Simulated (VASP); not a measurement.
# SiMo3 (Pm-3n) in VASP: single point with PBE

Aim: the single point of SiMo3 with PBE.

Program: VASP 6.6.1. These are calculated values, not measurements. Logs are shortened: lines on timing, memory, paths and dates and some standing lists are left out, and cuts for length are marked.

### 1 The cell of the first run

The structure is cubic, space group Pm-3n (No. 223). Conventional cell: a = 4.896 Å, b = 4.896 Å, c = 4.896 Å, α = 90.00°, β = 90.00°, γ = 90.00°. Mo (site symmetry -4m2) has 10 Mo at 2.45 to 3.00 Å and 4 Si at 2.74 Å within 3.2 Å. Within 3.2 Å of Mo (site symmetry -4m2) lie 10 Mo at 2.45 to 3.00 Å and 4 Si at 2.74 Å. Si (site symmetry m-3) has 12 Mo at 2.74 Å within 3.6 Å.

### 2 Single point, PBE

INCAR reads:

```
SYSTEM = SiMo3
ALGO = Normal
EDIFF = 1E-6
ENCUT = 520
GGA = PE
ISIF = 2
ISMEAR = -1
LASPH = .True.
LCHARG = .False.
LREAL = Auto
LWAVE = .False.
NBANDS = 106
NELM = 80
PREC = Accurate
SIGMA = 0.1
```

KPOINTS reads:

```
k-points
0
Gamma
  5 5 7
  0 0 0
```

POSCAR reads:

```
SiMo3
1.0
   -4.8960407800     -4.8960407800      0.0000000000
   -4.8960407800      4.8960407800      0.0000000000
    0.0000000000      0.0000000000     -4.8960407800
Mo Si
12 4
Direct
    0.8750000000      0.8750000000      0.5000000000
    0.3750000000      0.3750000000      0.5000000000
    0.8750000000      0.6250000000      0.0000000000
    0.3750000000      0.1250000000      0.0000000000
    0.6250000000      0.6250000000      0.5000000000
    0.1250000000      0.1250000000      0.5000000000
    0.6250000000      0.8750000000      0.0000000000
    0.1250000000      0.3750000000      0.0000000000
    0.7500000000      0.2500000000      0.2500000000
    0.2500000000      0.7500000000      0.2500000000
    0.7500000000      0.2500000000      0.7500000000
    0.2500000000      0.7500000000      0.7500000000
    0.0000000000      0.0000000000      0.0000000000
    0.5000000000      0.5000000000      0.0000000000
    0.0000000000      0.5000000000      0.5000000000
    0.5000000000      0.0000000000      0.5000000000
```

Potentials or basis: VASP PAW PBE potentials, release 64 (Mo_sv, Si).

On the command line:

```bash
$ cat potpaw_PBE.64/Mo_sv/POTCAR potpaw_PBE.64/Si/POTCAR > POTCAR
$ mpirun -np 1 vasp_std > vasp.out
```

OUTCAR:

```text
SYSTEM = SiMo3
   EDIFF = 1E-6
   ENCUT = 520
   GGA = PE
   ISIF = 2
   ISMEAR = -1
   LASPH = .True.
   LREAL = Auto
   NELM = 80
   PREC = Accurate

 ion  position               nearest neighbor table
   1  0.875  0.875  0.500-   5 2.45   6 2.45  13 2.74  15 2.74  16 2.74  13 2.74  11 3.00  12 3.00
                             3 3.00   7 3.00   9 3.00   3 3.00   7 3.00  10 3.00
   2  0.375  0.375  0.500-   5 2.45   6 2.45  14 2.74  15 2.74  16 2.74  14 2.74  11 3.00  12 3.00
                             4 3.00   8 3.00   9 3.00   4 3.00   8 3.00  10 3.00
   3  0.875  0.625  0.000-   7 2.45   8 2.45  13 2.74  14 2.74  15 2.74  15 2.74  11 3.00  12 3.00
                             1 3.00   5 3.00   9 3.00   1 3.00   5 3.00  10 3.00
   4  0.375  0.125  0.000-   7 2.45   8 2.45  13 2.74  14 2.74  16 2.74  16 2.74  11 3.00  12 3.00
                             2 3.00   6 3.00   9 3.00   2 3.00   6 3.00  10 3.00
   5  0.625  0.625  0.500-   1 2.45   2 2.45  14 2.74  15 2.74  16 2.74  14 2.74  11 3.00  12 3.00
                             3 3.00   7 3.00   9 3.00   3 3.00   7 3.00  10 3.00
   6  0.125  0.125  0.500-   1 2.45   2 2.45  13 2.74  15 2.74  16 2.74  13 2.74  11 3.00  12 3.00
                             4 3.00   8 3.00   9 3.00   4 3.00   8 3.00  10 3.00
   7  0.625  0.875  0.000-   3 2.45   4 2.45  13 2.74  14 2.74  16 2.74  16 2.74  11 3.00  12 3.00
                             1 3.00   5 3.00   9 3.00   1 3.00   5 3.00  10 3.00
   8  0.125  0.375  0.000-   3 2.45   4 2.45  13 2.74  14 2.74  15 2.74  15 2.74  11 3.00  12 3.00
                             2 3.00   6 3.00   9 3.00   2 3.00   6 3.00  10 3.00
   9  0.750  0.250  0.250-  11 2.45  11 2.45  14 2.74  15 2.74  16 2.74  13 2.74   7 3.00   8 3.00
                             1 3.00   2 3.00   3 3.00   4 3.00   5 3.00   6 3.00
  10  0.250  0.750  0.250-  12 2.45  12 2.45  14 2.74  15 2.74  16 2.74  13 2.74   7 3.00   8 3.00
                             1 3.00   2 3.00   3 3.00   4 3.00   5 3.00   6 3.00
  11  0.750  0.250  0.750-   9 2.45   9 2.45  14 2.74  15 2.74  16 2.74  13 2.74   7 3.00   8 3.00
                             1 3.00   2 3.00   3 3.00   4 3.00   5 3.00   6 3.00
  12  0.250  0.750  0.750-  10 2.45  10 2.45  14 2.74  15 2.74  16 2.74  13 2.74   7 3.00   8 3.00
                             1 3.00   2 3.00   3 3.00   4 3.00   5 3.00   6 3.00
  13  0.000  0.000  0.000-   1 2.74   3 2.74   4 2.74   6 2.74   7 2.74   8 2.74   9 2.74  10 2.74
                            11 2.74  12 2.74   1 2.74   6 2.74
  14  0.500  0.500  0.000-   2 2.74   3 2.74   4 2.74   5 2.74   7 2.74   8 2.74   9 2.74  10 2.74
                            11 2.74  12 2.74   2 2.74   5 2.74
  15  0.000  0.500  0.500-   1 2.74   2 2.74   3 2.74   5 2.74   6 2.74   8 2.74   9 2.74  10 2.74
                            11 2.74  12 2.74   3 2.74   8 2.74
  16  0.500  0.000  0.500-   1 2.74   2 2.74   4 2.74   5 2.74   6 2.74   7 2.74   9 2.74  10 2.74
                            11 2.74  12 2.74   4 2.74   7 2.74

  LATTYP: Found a simple tetragonal cell.
 ALAT       =     6.9240472730
 C/A-ratio  =     0.7071067812

  Lattice vectors:

 A1 = (  -4.8960407800,  -4.8960407800,   0.0000000000)
 A2 = (  -4.8960407800,   4.8960407800,   0.0000000000)
 A3 = (   0.0000000000,   0.0000000000,  -4.8960407800)

Analysis of symmetry for initial positions (statically):
=====================================================================
 Subroutine PRICEL returns following result:

  LATTYP: Found a simple cubic cell.
 ALAT       =     4.8960407800

  Lattice vectors:

 A1 = (   0.0000000000,  -4.8960407800,   0.0000000000)
 A2 = (  -4.8960407800,   0.0000000000,   0.0000000000)
 A3 = (   0.0000000000,   0.0000000000,  -4.8960407800)

   2 primitive cells build up your supercell.

 Routine SETGRP: Setting up the symmetry group for a
 simple tetragonal supercell.

 Subroutine GETGRP returns: Found 16 space group operations
 (whereof  8 operations were pure point group operations)
 out of a pool of 16 trial point group operations.

The static configuration has the point symmetry D_2h.
 The point group associated with its full space group is D_4h.

Analysis of symmetry for dynamics (positions and initial velocities):
=====================================================================
 Subroutine PRICEL returns following result:

  LATTYP: Found a simple cubic cell.
 ALAT       =     4.8960407800

  Lattice vectors:

 A1 = (   0.0000000000,  -4.8960407800,   0.0000000000)
 A2 = (  -4.8960407800,   0.0000000000,   0.0000000000)
 A3 = (   0.0000000000,   0.0000000000,  -4.8960407800)

   2 primitive cells build up your supercell.

 Routine SETGRP: Setting up the symmetry group for a
 simple tetragonal supercell.

[... 53 lines left out ...]

 Generating k-lattice:

  Cartesian coordinates                     Fractional coordinates (reciprocal lattice)
    -0.020424666 -0.020424666  0.000000000     0.200000000  0.000000000  0.000000000
    -0.020424666  0.020424666  0.000000000     0.000000000  0.200000000  0.000000000
     0.000000000  0.000000000 -0.029178095     0.000000000  0.000000000  0.142857143

  Length of vectors
     0.028884840  0.028884840  0.029178095

  Shift w.r.t. Gamma in fractional coordinates (k-lattice)
     0.000000000  0.000000000  0.000000000

 Subroutine IBZKPT returns following result:
 ===========================================

 Found     24 irreducible k-points:

 Following reciprocal coordinates:
            Coordinates               Weight
  0.000000  0.000000  0.000000      1.000000
  0.200000  0.000000  0.000000      4.000000
  0.400000  0.000000  0.000000      4.000000
  0.200000  0.200000  0.000000      4.000000
  0.400000  0.200000  0.000000      8.000000
  0.400000  0.400000  0.000000      4.000000
[... 16 lines left out ...]
  0.400000  0.200000  0.428571     16.000000
  0.400000  0.400000  0.428571      8.000000
   k-points           NKPTS =     24   k-points in BZ     NKDIM =     24   number of bands    NBANDS=    106
   number of dos      NEDOS =    301   number of ions     NIONS =     16
   total plane-waves  NPLWV = 104976
   dimension x,y,z NGX =    54 NGY =   54 NGZ =   36
   dimension x,y,z NGXF=   108 NGYF=  108 NGZF=   72
   ions per type =              12   4
   NGX,Y,Z   is equivalent  to a cutoff of  12.97, 12.97, 12.22 a.u.
   NGXF,Y,Z  is equivalent  to a cutoff of  25.93, 25.93, 24.45 a.u.
 SYSTEM =  SiMo3
   PREC   = accura    normal or accurate (medium, high low for compatibility)
   ISTART =      0    job   : 0-new  1-cont  2-samecut
   ICHARG =      2    charge: 1-file 2-atom 10-const
   ISPIN  =      1    spin polarized calculation?
   LNONCOLLINEAR =      F non collinear calculations
   LSORBIT =      F    spin-orbit coupling
   LASPH  =      T    aspherical Exc in radial PAW
   ENCUT  =  520.0 eV  38.22 Ry    6.18 a.u.  12.87 12.87  9.10*2*pi/ulx,y,z
   NELM   =     80;   NELMIN=  2; NELMDL= -5     # of ELM steps
   EDIFF  = 0.1E-05   stopping-criterion for ELM
   LREAL  =      T    real-space projection
   EDIFFG = 0.1E-04   stopping-criterion for IOM
   NSW    =      0    number of steps for IOM
   IBRION =     -1    ionic relax: 0-MD 1-quasi-New 2-CG
   NFREE  =      0    steps in history (QN), initial steepest desc. (CG)
   ISIF   =      2    stress and relaxation
   ISYM   =      2    0-nonsym 1-usesym 2-fastsym
   POTIM  = 0.5000    time-step for ionic-motion
   TEBEG  =    0.0;   TEEND  =   0.0 temperature during run
   PSTRESS=    0.0 pullay stress
   NELECT =     184.0000    total number of electrons
   NUPDOWN=      -1.0000    fix difference up-down
   EMIN   =  10.00;   EMAX   =-10.00  energy-range for DOS
   EFERMI =   0.00;   METHOD = LEGACY
   ISMEAR =    -1;   SIGMA  =   0.10  broadening in eV -4-tet -1-fermi 0-gaus
   EFERMI_NEDOS =   21; number of points for ismear=-14 and -15
   IALGO  =     38    algorithm
   IMIX   =      4    mixing-type and parameters
     AMIX     =   0.40;   BMIX     =  1.00
     AMIX_MAG =   1.60;   BMIX_MAG =  1.00
  volume/ion in A,a.u.               =      14.67        99.00
  Fermi-wavevector in a.u.,A,eV,Ry     =   1.509474  2.852493 31.001050  2.278513
  Thomas-Fermi vector in A             =   2.619792
   LORBIT       =      0    0 simple, 1 ext, 2 COOP (PROOUT), +10 PAW based schemes
   GGA     = PE    functional components
   LHFCALC =     F    Hartree Fock is set to
   AEXX    =    0.0000 exact exchange contribution
   IVDW    =     0    specifies the selected vdW correction
   LEPSILON=     F    determine dielectric tensor
   LRPA    =     F    only Hartree local field effects (RPA)
 non-spin polarized calculation
  energy-cutoff  :      520.00
  volume of cell :      234.73
 maximum number of plane-waves:      6334
 NGX is ok and might be reduce to    54

 number of electron     183.9999977 magnetization

 Free energy of the ion-electron system (eV)
  ---------------------------------------------------
  ext. energy  EPLUGINS =         0.00000000
  ---------------------------------------------------
  free energy    TOTEN  =      -158.13783937 eV

  energy without entropy =     -157.89628744  energy(sigma->0) =     -158.01706341

 E-fermi :  12.6893     XC(G=0): -13.0897

 val. band max:       12.6242494063   @ k =   0.2000   0.0000   0.2857
 cond. band min:      12.7061605388   @ k =   0.4000   0.2000   0.4286
 fundamental gap:      0.0819111325
 Fermi energy:        12.6892689543

 k-point     1 :       0.0000    0.0000    0.0000
  band No.  band energies     occupation
      1     -48.5785      2.00000
      2     -48.5106      2.00000
      3     -48.4685      2.00000
      4     -48.4609      2.00000
      5     -48.3592      2.00000
      6     -48.3208      2.00000
[... 2557 lines left out ...]
    103      13.8198      0.00002
    104      13.9269      0.00001
 [bands above 104 left out]

------------------------ aborting loop because EDIFF is reached ----------------------------------------

  FORCE on cell =-STRESS in cart. coord.  units (eV):
  Direction    XX          YY          ZZ          XY          YZ          ZX
  --------------------------------------------------------------------------------------
  -------------------------------------------------------------------------------------
  Total        3.0865553      3.0865553      2.6378938     -0.0000000      0.0000000      0.0000000
  in kB       21.0678183     21.0678183     18.0054014     -0.0000000      0.0000000      0.0000000
  external PRESSURE =      20.0470127 kB  Pullay stress =       0.0000000 kB

 VOLUME and BASIS-vectors are now :
 -----------------------------------------------------------------------------
  energy-cutoff  :      520.00
  volume of cell :      234.73
      direct lattice vectors                 reciprocal lattice vectors
    -4.896040780 -4.896040780  0.000000000    -0.102123332 -0.102123332  0.000000000
    -4.896040780  4.896040780  0.000000000    -0.102123332  0.102123332  0.000000000
     0.000000000  0.000000000 -4.896040780     0.000000000  0.000000000 -0.204246665

 POSITION                                       TOTAL-FORCE (eV/Angst)
 -----------------------------------------------------------------------------------
     -8.56807      0.00000     -2.44802         0.007879     -0.000000     -0.000000
     -3.67203      0.00000     -2.44802         0.007879     -0.000000     -0.000000
     -7.34406     -1.22401      0.00000        -0.000000      0.007879     -0.000000
     -2.44802     -1.22401      0.00000        -0.000000      0.007879      0.000000
     -6.12005      0.00000     -2.44802        -0.007879     -0.000000     -0.000000
     -1.22401      0.00000     -2.44802        -0.007879     -0.000000      0.000000
[... 8 lines left out ...]
     -2.44802      2.44802     -2.44802        -0.000000      0.000000     -0.000000
     -2.44802     -2.44802     -2.44802        -0.000000     -0.000000     -0.000000
 -----------------------------------------------------------------------------------
    total drift:                               -0.000000      0.000000     -0.000000

  FREE ENERGIE OF THE ION-ELECTRON SYSTEM (eV)
  ---------------------------------------------------
  free  energy   TOTEN  =      -158.1378393704 eV

  energy  without entropy=     -157.8962874399  energy(sigma->0) =     -158.01706341
```

Wall time 10 min (1 thread of AMD EPYC 9R45 (Zen 5), shared host); peak memory 0.51 GiB.

What came out:

```
Free energy            : -158.1378 eV
Pressure               : 2.0 GPa
Band gap on the k mesh : zero (bands 92 and 93 overlap by 1.28 eV)
```

Levels at points of the mesh, in eV from the Fermi level:
```csv
k point,band 90,band 91,band 92,band 93,band 94,band 95
"(0.00, 0.00, 0.00)",-0.77,-0.68,-0.48,-0.11,0.25,0.86
```

The gap in the log of VASP goes by the Fermi energy; the results here count the filled bands.